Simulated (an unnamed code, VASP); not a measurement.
## Two plane-wave programs on InGa2N3

```
In Ga N
1.0
     4.85580   -2.79653    0.00000
     4.92535    2.91696    0.00000
     0.00000    0.00000    5.35550
In Ga N
2 4 6
Direct
  0.32691 0.67504 0.99138
  0.67309 0.32496 0.49138
  0.00759 0.33418 0.99333
  0.66697 0.99284 0.99325
  0.99241 0.66582 0.49333
  0.33303 0.00716 0.49325
  0.02899 0.33399 0.35800
  0.66923 0.97336 0.35782
  0.97101 0.66601 0.85800
  0.33077 0.02664 0.85782
  0.31082 0.69214 0.39422
  0.68918 0.30786 0.89422
```

Alike in both runs: task single point; functional PBEsol; k mesh 6 × 6 × 6; occupations gaussian, width 0.02 eV; no spin polarisation.

|  | VASP | unnamed code |
| --- | --- | --- |
| version | VASP 6.6.1 | unnamed code |
| potentials or method | VASP PAW PBE potentials, release 64 (In_d, Ga_d, N) | scalar-relativistic, plane waves, PAW |
| plane-wave cutoff (eV) | 520 | 420 |
| valence electrons in the cell | 108 | 108 |

|  | VASP | unnamed code | unnamed code less VASP |
| --- | --- | --- | --- |
| gap on the k mesh at the Fermi level (eV) | 0.94 | 0.93 | -0.008 |
| least direct gap on the mesh (eV) | 0.94 | 0.93 | -0.008 |
| pressure (GPa) | 1.5 | 1.6 | +0.10 |
| traceless stress, the component that is largest in VASP (GPa) | -2.03 | -2.02 | +0.012 |
| rms of the force components (eV/Å) | 0.012 | 0.000 | -0.0120 |

VASP's potentials were made for PBE, not for PBEsol. Atom by atom the forces differ by 0.012 eV/Å (rms over components).

Run times:

|  | VASP | unnamed code |
| --- | --- | --- |
| wall time | not given | 71 s |
| run on | 1 core | 2 threads |
| processor | virtual AMD Turin | Intel Xeon Platinum 8375C (Ice Lake) |
| launch command | `mpirun -np 1 vasp_std > vasp.out` | `dft run input.yaml --threads 2 --pin off --max-ram 5120MiB --backend cpu --events-out ev --progress --plain --runs-dir out` |

Each run was timed once on a host shared with other jobs, which can slow it. A run may also have computed things that aren't shown. The unnamed code was a development build.
